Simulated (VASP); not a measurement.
Wanted: the native input for a VASP 6.6.1 run.

| Property | Result |
| --- | --- |
| Task | single point |
| Functional | PBE |
| Potentials or basis | VASP PAW PBE potentials, release 64 (As, I) |
| Cutoff | 520 eV |
| k mesh | 4 × 4 × 6 |
| Occupations | gaussian, width 0.1 eV |
| Spin | no spin polarisation |
| Dipole correction | no |
| Further INCAR settings | ALGO = Normal; EDIFF = 1e-06; NBANDS = 19 |

The structure of As3I lies in POSCAR:

```
As3I
1.0
    4.9838679442      0.0000000000      0.0000000000
    0.0000000000      4.9838679442      0.0000000000
    0.0000000000      0.0000000000      3.6104613427
As I
3 1
Direct
    0.0000000000      0.5000000000      0.5000000000
    0.5000000000      0.0000000000      0.5000000000
    0.5000000000      0.5000000000      0.0000000000
    0.0000000000      0.0000000000      0.0000000000
```

The input as run:

INCAR

```
SYSTEM = As3I
PREC = Accurate ; ENCUT = 520
EDIFF = 1E-6 ; ISMEAR = 0
SIGMA = 0.1 ; LREAL = .FALSE.
LASPH = .TRUE. ; NELM = 80
ALGO = Normal ; ISIF = 2
LWAVE = .FALSE. ; LCHARG = .FALSE.
GGA = PE ; NBANDS = 19
```

KPOINTS

```
Automatic mesh
0
G
  4 4 6
  0 0 0
```

Potentials or basis: VASP PAW PBE potentials, release 64 (As, I).

Run with:

```sh
$ cat potpaw_PBE.64/As/POTCAR potpaw_PBE.64/I/POTCAR > POTCAR
$ mpirun -np 1 vasp_std > vasp.out
```

It gave:

| Item | Value |
| --- | --- |
| Pressure | -0.1 GPa |
| Band gap on the k mesh | zero (bands 11 and 12 overlap by 2.52 eV) |

Caveat: spin-orbit coupling is left out, which moves the levels of the heavy elements.

It took 32 s on 1 thread of Intel(R) Xeon(R) Platinum 8488C (Sapphire Rapids), with other jobs on the host, peak memory 0.21 GiB.
